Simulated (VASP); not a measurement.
# ZnSe (R3m) in VASP: G0W0 quasiparticle levels with PBE

Aim: the G0W0 quasiparticle levels of ZnSe with PBE.

Everything below comes from runs of VASP 6.6.1. Logs are shortened: lines on timing, memory, paths and dates and some standing lists are left out, and cuts for length are marked.

### 1 The cell of the first run

The structure is trigonal, space group R3m (No. 160). Conventional cell: a = 4.166 Å, b = 4.166 Å, c = 9.583 Å, α = 90.00°, β = 90.00°, γ = 120.00°. Zn (site symmetry 3m) has 4 Se at 2.46 to 2.52 Å within 3.2 Å. Se (site symmetry 3m) has 4 Zn at 2.46 to 2.52 Å within 3.2 Å.

### 2 G0W0 quasiparticle levels, PBE

Input file POSCAR:

```
ZnSe
1.0
   -0.1196111986      2.8261063131      2.8261063131
    2.8261063131     -0.1196111986      2.8261063131
    2.8261063131      2.8261063131     -0.1196111986
Zn Se
1 1
Direct
   -0.0031870369     -0.0031870369     -0.0031870369
    0.2531870369      0.2531870369      0.2531870369
```

Input file INCAR.step1:

```
SYSTEM = ZnSe
PREC = Accurate ; ENCUT = 500
EDIFF = 1E-8 ; ISMEAR = 0
SIGMA = 0.01 ; LREAL = .FALSE.
LASPH = .TRUE. ; NELM = 80
ALGO = Normal ; LWAVE = .TRUE.
LCHARG = .FALSE. ; GGA = PE
```

Input file INCAR.step2:

```
SYSTEM = ZnSe
PREC = Accurate ; ENCUT = 500
EDIFF = 1E-8 ; ISMEAR = 0
SIGMA = 0.01 ; LREAL = .FALSE.
LASPH = .TRUE. ; NELM = 1
ALGO = Exact ; LWAVE = .TRUE.
LCHARG = .FALSE. ; GGA = PE
NBANDS = 209 ; LOPTICS = .TRUE.
ISTART = 1
```

Input file INCAR.step3:

```
SYSTEM = ZnSe
PREC = Accurate ; ENCUT = 500
EDIFF = 1E-8 ; ISMEAR = 0
SIGMA = 0.01 ; LREAL = .FALSE.
LASPH = .TRUE. ; ALGO = EVGW0
LWAVE = .FALSE. ; LCHARG = .FALSE.
GGA = PE ; NELMGW = 1
NBANDS = 209 ; ENCUTGW = 150.0
NOMEGA = 96 ; PRECFOCK = Fast
ISTART = 1 ; NBANDSGW = 17
OMEGAMAX = 20
```

Input file KPOINTS:

```
regular mesh
0
G
  4 4 4
  0 0 0
```

Potentials or basis: VASP PAW PBE potentials, release 64 (Zn_GW, Se_GW).

Command:

```console
> cat potpaw_PBE.64/Zn_GW/POTCAR potpaw_PBE.64/Se_GW/POTCAR > POTCAR
> cp INCAR.step1 INCAR
> mpirun -np 1 vasp_std > vasp.out
> cp INCAR.step2 INCAR
> mpirun -np 1 vasp_std > vasp.out
> cp INCAR.step3 INCAR
> mpirun -np 1 vasp_std > vasp.out
```

OUTCAR:

```text
SYSTEM = ZnSe
   PREC = Accurate
   ENCUT = 500
   EDIFF = 1E-8
   ISMEAR = 0
   LREAL = .FALSE.
   LASPH = .TRUE.
   GGA = PE
   NELMGW = 1
   ENCUTGW = 150.0
   PRECFOCK = Fast
   ISTART = 1

 ion  position               nearest neighbor table
   1  0.997  0.997  0.997-   2 2.46   2 2.52   2 2.52   2 2.52
   2  0.253  0.253  0.253-   1 2.46   1 2.52   1 2.52   1 2.52

  LATTYP: Found a trigonal (rhomboedric) cell.
 ALAT       =     3.9985072996
 COS(alpha) =     0.4572667779

  Lattice vectors:

 A1 = (  -0.1196111986,   2.8261063131,   2.8261063131)
 A2 = (   2.8261063131,  -0.1196111986,   2.8261063131)
 A3 = (   2.8261063131,   2.8261063131,  -0.1196111986)

Analysis of symmetry for initial positions (statically):
=====================================================================
 Subroutine PRICEL returns:
 Original cell was already a primitive cell.

 Routine SETGRP: Setting up the symmetry group for a
 trigonal (rhombohedral) supercell.

 Subroutine GETGRP returns: Found  6 space group operations
 (whereof  6 operations were pure point group operations)
 out of a pool of 12 trial point group operations.

The static configuration has the point symmetry C_3v.

Analysis of symmetry for dynamics (positions and initial velocities):
=====================================================================
 Subroutine PRICEL returns:
 Original cell was already a primitive cell.

 Routine SETGRP: Setting up the symmetry group for a
 trigonal (rhombohedral) supercell.

 Subroutine GETGRP returns: Found  6 space group operations
 (whereof  6 operations were pure point group operations)
 out of a pool of 12 trial point group operations.

The dynamic configuration has the point symmetry C_3v.

 Subroutine INISYM returns: Found  6 space group operations
 (whereof  6 operations are pure point group operations),
 and found     1 'primitive' translations

----------------------------------------------------------------------------------------

                                     Primitive cell

  volume of cell :      48.0078

  direct lattice vectors                    reciprocal lattice vectors
    -0.119611199  2.826106313  2.826106313    -0.166068310  0.173407555  0.173407555
     2.826106313 -0.119611199  2.826106313     0.173407555 -0.166068310  0.173407555
     2.826106313  2.826106313 -0.119611199     0.173407555  0.173407555 -0.166068310

  length of vectors
     3.998507300  3.998507300  3.998507300     0.296174009  0.296174009  0.296174009

  position of ions in fractional coordinates (direct lattice)
     0.996812963  0.996812963  0.996812963
     0.253187037  0.253187037  0.253187037

  ion indices of the primitive-cell ions
   primitive index   ion index
                 1           1
                 2           2

----------------------------------------------------------------------------------------

 KPOINTS: regular mesh

Automatic generation of k-mesh.
 Grid dimensions read from file:
 generate k-points for:    4    4    4

 Generating k-lattice:

  Cartesian coordinates                     Fractional coordinates (reciprocal lattice)
    -0.041517078  0.043351889  0.043351889     0.250000000  0.000000000  0.000000000
     0.043351889 -0.041517078  0.043351889     0.000000000  0.250000000  0.000000000
     0.043351889  0.043351889 -0.041517078     0.000000000  0.000000000  0.250000000

  Length of vectors
     0.074043502  0.074043502  0.074043502

  Shift w.r.t. Gamma in fractional coordinates (k-lattice)
     0.000000000  0.000000000  0.000000000

 Subroutine IBZKPT returns following result:
 ===========================================

 Found     13 irreducible k-points:

 Following reciprocal coordinates:
            Coordinates               Weight
  0.000000  0.000000  0.000000      1.000000
  0.250000  0.000000  0.000000      6.000000
  0.500000  0.000000  0.000000      3.000000
  0.250000  0.250000 -0.000000      6.000000
  0.500000  0.250000 -0.000000     12.000000
 -0.250000  0.250000  0.000000      6.000000
  0.500000  0.500000 -0.000000      3.000000
  0.250000  0.250000  0.250000      2.000000
  0.500000  0.250000  0.250000      6.000000
 -0.250000  0.250000  0.250000      6.000000
  0.500000  0.500000  0.250000      6.000000
 -0.250000  0.500000  0.250000      6.000000
  0.500000  0.500000  0.500000      1.000000
   k-points           NKPTS =     13   k-points in BZ     NKDIM =     64   number of bands    NBANDS=    209
   number of dos      NEDOS =    301   number of ions     NIONS =      2
   total plane-waves  NPLWV =  27000
   dimension x,y,z NGX =    30 NGY =   30 NGZ =   30
   dimension x,y,z NGXF=    60 NGYF=   60 NGZF=   60
   ions per type =               1   1
   NGX,Y,Z   is equivalent  to a cutoff of  12.47, 12.47, 12.47 a.u.
   NGXF,Y,Z  is equivalent  to a cutoff of  24.95, 24.95, 24.95 a.u.
 SYSTEM =  ZnSe
   PREC   = accura    normal or accurate (medium, high low for compatibility)
   ISTART =      1    job   : 0-new  1-cont  2-samecut
   ICHARG =      0    charge: 1-file 2-atom 10-const
   ISPIN  =      1    spin polarized calculation?
   LNONCOLLINEAR =      F non collinear calculations
   LSORBIT =      F    spin-orbit coupling
   LASPH  =      T    aspherical Exc in radial PAW
   ENCUT  =  500.0 eV  36.75 Ry    6.06 a.u.   7.29  7.29  7.29*2*pi/ulx,y,z
   NELM   =     60;   NELMIN=  2; NELMDL=  0     # of ELM steps
   EDIFF  = 0.1E-07   stopping-criterion for ELM
   LREAL  =      F    real-space projection
   EDIFFG = 0.1E-06   stopping-criterion for IOM
   NSW    =      0    number of steps for IOM
   IBRION =     -1    ionic relax: 0-MD 1-quasi-New 2-CG
   NFREE  =      0    steps in history (QN), initial steepest desc. (CG)
   ISIF   =      0    stress and relaxation
   ISYM   =      3    0-nonsym 1-usesym 2-fastsym
   POTIM  = 0.5000    time-step for ionic-motion
   TEBEG  =    0.0;   TEEND  =   0.0 temperature during run
   PSTRESS=    0.0 pullay stress
   NELECT =      18.0000    total number of electrons
   NUPDOWN=      -1.0000    fix difference up-down
   EMIN   =  10.00;   EMAX   =-10.00  energy-range for DOS
   EFERMI =   0.00;   METHOD = LEGACY
   ISMEAR =     0;   SIGMA  =   0.01  broadening in eV -4-tet -1-fermi 0-gaus
   EFERMI_NEDOS =   21; number of points for ismear=-14 and -15
   IALGO  =     38    algorithm
   IMIX   =      4    mixing-type and parameters
     AMIX     =   0.40;   BMIX     =  1.00
     AMIX_MAG =   1.60;   BMIX_MAG =  1.00
  volume/ion in A,a.u.               =      24.00       161.99
  Fermi-wavevector in a.u.,A,eV,Ry     =   1.180489  2.230800 18.960445  1.393553
  Thomas-Fermi vector in A             =   2.316780
   LORBIT       =      0    0 simple, 1 ext, 2 COOP (PROOUT), +10 PAW based schemes
   GGA     = PE    functional components
   LHFCALC =     T    Hartree Fock is set to
   PRECFOCK=fast      Normal, Fast or Accurate (Low or Medium for compatibility)
   ENCUT4O =  -1.0   cutoff for four orbital integrals eV
   NKREDX  =     1    reduce k-point grid by
   NKREDY  =     1    reduce k-point grid by
   NKREDZ  =     1    reduce k-point grid by
   AEXX    =    1.0000 exact exchange contribution
   HFSCREEN=    0.0000 screening length (either q_TF or 0.3 A-1)
   HFSCREENC=   0.0000 screening length for correlation (either q_TF or 0.3 A-1)
   ENCUTFOCK=  -1.0 apply spherical cutoff to Coloumb kernel
   IVDW    =     0    specifies the selected vdW correction
   LEPSILON=     F    determine dielectric tensor
   LRPA    =     F    only Hartree local field effects (RPA)
   LRPAFORCE           =     F    calculate RPA forces
   ENCUTGW             = 150.0    cutoff for response function in eV
   ENCUTGWSOFT         = 120.0    soft cutoff for Coulomb kernel in GW response function in eV
   ENCUTLF             =  -1.0    cutoff for local field effects
   NELMGW              =     1    number of iterations in solving QP/BSE equation
   NELMHF              =     1    number of iterations in the inner HF iteration
   NKREDLFX            =     1    NKREDLFY  =   1   NKREDLFZ  =   1
 non-spin polarized calculation
 Gauss-broadening in eV      SIGMA  =   0.01
  energy-cutoff  :      500.00
  volume of cell :       48.01
 maximum number of plane-waves:      1236
 NGX is ok and might be reduce to    30
  NGX = 16; NGY = 16; NGZ = 16
   NGX = 15   NGY = 15   NGZ = 15
 maximum number of plane-waves:       206

 QP shifts <psi_nk| G(iteration)W_0 |psi_nk>: iteration 1
 for sc-GW calculations column KS-energies equals QP-energies in previous step
 and V_xc(KS)=  KS-energies - (<T + V_ion + V_H > + <T+V_H+V_ion>^1  + <V_x>^1)

 k-point   1 :       0.0000    0.0000    0.0000
  band No.  KS-energies  QP-energies   sigma(KS)   V_xc(KS)     V^pw_x(r,r')   Z            occupation Imag(sigma)

      1     -10.7422     -11.1909     -13.0184     -12.2980     -19.7492       0.6228       2.0000       1.0068
      2      -4.2193      -5.7672     -22.0930     -19.7287     -30.9247       0.6547       2.0000       0.1587
      3      -4.2193      -5.7672     -22.0930     -19.7287     -30.9247       0.6547       2.0000       0.1587
      4      -4.2072      -5.7468     -22.1869     -19.8327     -31.0680       0.6540       2.0000       0.1598
      5      -3.8986      -5.5191     -22.9540     -20.5005     -32.0430       0.6605       2.0000       0.1389
      6      -3.8986      -5.5191     -22.9540     -20.5005     -32.0430       0.6605       2.0000       0.1389
[... 9 lines left out ...]
     16      13.5291      13.6396      -9.9163     -10.0670      -4.8146       0.7330       0.0000      -0.2651
     17      15.0219      14.8178      -7.6774      -7.3957      -2.1739       0.7246       0.0000      -0.3942

 k-point   2 :       0.2500    0.0000    0.0000
  band No.  KS-energies  QP-energies   sigma(KS)   V_xc(KS)     V^pw_x(r,r')   Z            occupation Imag(sigma)

      1     -10.4289     -10.8920     -13.2563     -12.5265     -19.8622       0.6346       2.0000       0.9868
      2      -4.1762      -5.7132     -22.1183     -19.7716     -30.9540       0.6550       2.0000       0.1609
      3      -4.1733      -5.7284     -22.2100     -19.8370     -31.0778       0.6553       2.0000       0.1571
      4      -4.1419      -5.6685     -21.7735     -19.4479     -30.4359       0.6564       2.0000       0.1635
      5      -3.9017      -5.5201     -22.9431     -20.4909     -32.0340       0.6599       2.0000       0.1399
      6      -3.8944      -5.5138     -22.9577     -20.5064     -32.0535       0.6606       2.0000       0.1397
[... 9 lines left out ...]
     16      13.0150      12.9434      -8.4605      -8.3634      -3.3232       0.7373       0.0000      -0.2724
     17      15.6504      15.6165      -8.4861      -8.4401      -2.6720       0.7350       0.0000      -0.5167

 k-point   3 :       0.5000    0.0000    0.0000
  band No.  KS-energies  QP-energies   sigma(KS)   V_xc(KS)     V^pw_x(r,r')   Z            occupation Imag(sigma)
[... 190 lines left out ...]
      1      -9.7900     -10.2553     -13.8207     -13.1110     -20.2501       0.6557       2.0000       0.9276
      2      -4.1096      -5.6579     -22.0444     -19.6961     -30.8075       0.6593       2.0000       0.1600
      3      -4.0363      -5.6216     -22.6455     -20.2372     -31.6814       0.6583       2.0000       0.1532
      4      -3.9253      -5.5328     -22.8748     -20.4366     -31.9645       0.6593       2.0000       0.1456
      5      -3.9178      -5.5100     -22.6879     -20.2718     -31.6756       0.6590       2.0000       0.1447
      6      -3.6408      -5.2286     -22.9663     -20.5721     -32.0010       0.6632       2.0000       0.1518
[... 9 lines left out ...]
     16      16.0076      15.9459      -9.1156      -9.0311      -3.3523       0.7310       0.0000      -0.5422
     17      16.7763      16.9643     -10.0420     -10.2987      -3.9980       0.7319       0.0000      -0.5984

 k-point  13 :       0.5000    0.5000    0.5000
  band No.  KS-energies  QP-energies   sigma(KS)   V_xc(KS)     V^pw_x(r,r')   Z            occupation Imag(sigma)

      1      -9.9377     -10.4112     -13.6767     -12.9589     -20.1456       0.6596       2.0000       0.9469
      2      -4.1395      -5.6967     -22.2474     -19.8754     -31.1172       0.6565       2.0000       0.1572
      3      -4.1395      -5.6967     -22.2474     -19.8754     -31.1172       0.6565       2.0000       0.1572
      4      -3.8765      -5.4918     -23.0098     -20.5638     -32.1343       0.6604       2.0000       0.1404
      5      -3.8765      -5.4918     -23.0098     -20.5638     -32.1343       0.6604       2.0000       0.1404
      6      -3.7260      -5.2994     -22.8401     -20.4636     -31.8687       0.6620       2.0000       0.1548
[... 9 lines left out ...]
     16      15.2887      15.3770      -9.6429      -9.7631      -3.8240       0.7346       0.0000      -0.4722
     17      16.1101      16.3037      -9.5927      -9.8539      -3.5927       0.7413       0.0000      -0.6149
```

Run time: 5.4 min. Hardware: 1 thread of AMD EPYC 9R45 (Zen 5), shared host; peak memory 0.56 GiB.

Results:

```yaml
Quasiparticle_gap: 1.85 eV
Least_direct_quasiparticle_gap: 1.85 eV
Band_gap_of_the_starting_levels_on_the_mesh: 0.87 eV
Least_direct_gap_of_the_starting_levels_on_the_mesh: 0.87 eV
```

Caveat: the k points lie up to 0.47 Å⁻¹ apart; bands, screening cutoff and mesh are small and nothing is extrapolated, so the quasiparticle values aren't converged.
